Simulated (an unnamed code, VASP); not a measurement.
Two plane-wave programs on IrRu2

```
Ru Ir
1.0
     2.70595    0.00000    0.00000
    -1.35298    2.34342    0.00000
     0.00000    0.00000    6.64145
Ru Ir
2 1
Direct
  0.66667 0.33333 0.66170
  0.33333 0.66667 0.33830
  0.00000 0.00000 0.00000
```

Change from the starting cell: species swapped into the Ni2H type (P-3m1, No. 164).

Alike in both runs: functional PBE; k mesh 18 × 18 × 8; occupations gaussian, width 0.1 eV; no spin polarisation.

The unnamed code relaxed the structure, and its values are those at the end. VASP's run is a single point on that final structure, the one shown.

|  | VASP | unnamed code |
| --- | --- | --- |
| version | VASP 6.6.1 | unnamed code |
| potentials or method | VASP PAW PBE potentials, release 64 (Ru_pv, Ir) | scalar-relativistic, plane waves, PAW |
| plane-wave cutoff (eV) | 520 | 420 |
| valence electrons in the cell | 37 | 49 |

The unnamed code gave:

| Quantity | Value |
| --- | --- |
| gap on the k mesh at the Fermi level (eV) | none |
| pressure (GPa) | 0.0 |
| rms of the force components (eV/Å) | 0.002 |

Q: Estimate VASP's values.

A: gap on the k mesh at the Fermi level (eV): none; pressure (GPa): 0.1; rms of the force components (eV/Å): 0.011.

A gap of «none» marks a metal or a gap that the smearing closes. The functional is the same, so the differences come from potentials, cutoffs and numerics. VASP's potentials hold 37 valence electrons a cell and the unnamed code's 49, so a difference there can come from the potentials and not from the codes.

Neither program's run includes spin-orbit coupling.

Time and hardware:

|  | unnamed code | VASP |
| --- | --- | --- |
| wall time | 39 s | not given |
| run on | 1 thread | 1 core |
| processor | Intel Xeon Gold 6455B (Sapphire Rapids) | Intel Xeon 8259CL |
| launch command | `dft run input.yaml --threads 1 --pin off --max-ram 2560MiB --backend cpu --events-out ev --progress --plain --runs-dir out` | `mpirun -np 1 vasp_std > vasp.out` |

Each run was timed once on a shared host, so it is rough. The unnamed code's time covers its whole relaxation, of 5 steps. The unnamed code was a development build.
